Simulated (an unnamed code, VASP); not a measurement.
One calculation of SnTe, two programs

INCAR

```
  PREC = Accurate
  ENCUT = 600
  EDIFF = 1E-6
  ISMEAR = 0
  SIGMA = 0.1
  LREAL = False
  LASPH = True
  NELM = 60
  ALGO = Normal
  ISIF = 3
  LWAVE = False
  LCHARG = False
  GGA = PE
  IBRION = 2
  NSW = 90
  EDIFFG = -0.04
```

The input KPOINTS:

```
regular mesh
0
Gamma
  4 4 6
```

Contents of POSCAR:

```
SnTe
1.0
    3.1290780328     -3.1645930812      0.0000000000
    3.1290780328      3.1645930812      0.0000000000
    0.0000000000      0.0000000000      3.1801424150
Sn Te
1 1
Direct
    0.5000000000      0.5000000000      0.0000000000
    0.0000000000      0.0000000000      0.0000000000
```

Input for the unnamed code:

```yaml
crystal:
  lattice:
    - [3.1290780328, -3.1645930812, 0.0]
    - [3.1290780328, 3.1645930812, 0.0]
    - [0.0, 0.0, 3.180142415]
  atoms:
    - { symbol: Sn, position: [0.5, 0.5, 0.0] }
    - { symbol: Te, position: [0.0, 0.0, 0.0] }
basis:
  ecutwfc: 420
kpoints:
  mp_grid: { grid: [4, 4, 6] }
hamiltonian:
  xc: pbe
scf:
  occupations: { method: gaussian, width: 0.1 }
  lower_state_search: "off"
output:
  forces: true
  stress: true
  eigenvalues: true
relax:
  adjacent_minimum: "off"
  f_tol: 0.04
  max_steps: 70
  cell: { stress_tol: 0.4 }
```

Alike in both runs: task relaxation of cell and atoms; functional PBE; k mesh 4 × 4 × 6; occupations gaussian, width 0.1 eV; no spin polarisation.

|  | VASP | unnamed code |
| --- | --- | --- |
| version | VASP 6.6.1 | unnamed code |
| potentials or method | VASP PAW PBE potentials, release 64 (Sn_d, Te) | scalar-relativistic, plane waves, PAW |
| plane-wave cutoff (eV) | 600 | 420 |
| valence electrons in the cell | 20 | 30 |

```tsv
	VASP	unnamed code	unnamed code less VASP
gap on the k mesh at the Fermi level, each at its own relaxed structure (eV)	none	none	-
relaxed volume (Å³/atom)	32.41	32.52	+0.114
relaxed length of the cell vector where the two differ most in proportion (Å)	4.397	4.404	+0.0070
```

A gap of «none» marks a metal or a gap that the smearing closes. VASP's potentials hold 20 valence electrons a cell and the unnamed code's 30, so a difference there can come from the potentials and not from the codes.

Neither program's run includes spin-orbit coupling.

How long it took:

- unnamed code: 5.7 s of wall time on 1 thread of an Intel Xeon 6975P-C (Granite Rapids), started by `dft run input.yaml --threads 1 --pin off --max-ram 2560MiB --backend cpu --events-out ev --progress --plain --runs-dir out`.

Each time is that of a single run on a host shared with other jobs, which can slow it. The unnamed code's time covers its whole relaxation, of 5 steps. The unnamed code was a development build.
